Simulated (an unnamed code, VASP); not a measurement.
# GaN: VASP beside the unnamed code

```
CELL_PARAMETERS angstrom
3.17763 0.00000 0.00000
-1.58881 2.75191 0.00000
0.00000 0.00000 23.80000
ATOMIC_POSITIONS crystal
Ga 0.33333 0.66667 0.29412
N 0.66667 0.33333 0.29412
```

Alike in both runs: functional PBEsol; dispersion D4; k mesh 12 × 12 × 1; occupations gaussian, width 0.03 eV; no spin polarisation.

The unnamed code relaxed the structure, and its values are those at the end. VASP's run is a single point on that final structure, the one shown.

|  | VASP | unnamed code |
| --- | --- | --- |
| version | VASP 6.6.1 | unnamed code |
| potentials or method | VASP PAW PBE potentials, release 64 (Ga_d, N) | scalar-relativistic, plane waves, PAW |
| plane-wave cutoff (eV) | 520 | 420 |
| valence electrons in the cell | 18 | 18 |

|  | VASP | unnamed code | unnamed code less VASP |
| --- | --- | --- | --- |
| gap on the k mesh at the Fermi level (eV) | 2.36 | 2.36 | -0.005 |
| least direct gap on the mesh (eV) | 2.61 | 2.59 | -0.013 |

VASP's potentials were made for PBE, not for PBEsol, and the unnamed code warns of the same on its side. The unnamed code's warnings: slab cell height set, structure snapped to symmetry.

Time and hardware:

- unnamed code: 6.7 s of wall time on 2 threads of an AMD EPYC 9R45 (Zen 5), started by `dft run input.yaml --threads 2 --pin off --max-ram 5120MiB --backend cpu --events-out ev --progress --plain --runs-dir out`.

Each run was timed once on a host shared with other jobs, which can slow it. The unnamed code's time covers its whole relaxation, of 5 steps. The unnamed code was a development build.
